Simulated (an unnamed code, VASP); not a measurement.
## One calculation of CoSi4Ru3, two programs

```
CELL_PARAMETERS angstrom
-2.91188 2.91188 2.91188
2.91188 -2.91188 2.91188
2.91188 2.91188 -2.91188
ATOMIC_POSITIONS crystal
Co 0.00000 0.00000 0.00000
Si 0.50000 0.50000 0.50000
Si 0.00000 0.50000 0.00000
Si 0.50000 0.00000 0.00000
Si 0.00000 0.00000 0.50000
Ru 0.50000 0.00000 0.50000
Ru 0.00000 0.50000 0.50000
Ru 0.50000 0.50000 0.00000
```

Alike in both runs: task single point; functional PBE; k mesh 6 × 6 × 6; occupations gaussian, width 0.2 eV; collinear spin.

|  | VASP | unnamed code |
| --- | --- | --- |
| version | VASP 6.6.1 | unnamed code |
| potentials or method | VASP PAW PBE potentials, release 64 (Co, Si, Ru_pv) | scalar-relativistic, plane waves, PAW |
| plane-wave cutoff (eV) | 600 | 420 |
| valence electrons in the cell | 67 | 81 |

|  | VASP | unnamed code | unnamed code less VASP |
| --- | --- | --- | --- |
| gap on the k mesh at the Fermi level (eV) | none | none | - |
| pressure (GPa) | -0.5 | -0.3 | +0.17 |
| net moment per atom (μB) | 0.00 | 0.08 | +0.080 |
| size of the moment on the site where the two differ most (μB) | 0.00 | 0.58 | +0.582 |

Site moments also hang on the region over which each program counts them. A gap of «none» marks a metal or a gap that the smearing closes. VASP's potentials hold 67 valence electrons a cell and the unnamed code's 81, so a difference there can come from the potentials and not from the codes.

Run times:

- unnamed code: 30 s of wall time on 1 thread of an Arm Neoverse V2, started by `dft run input.yaml --threads 1 --pin off --max-ram 2560MiB --backend cpu --events-out ev --progress --plain --runs-dir out`.

Each time is that of a single run on a shared host, so it is rough. A run may also have computed things that aren't shown. The unnamed code was a development build.
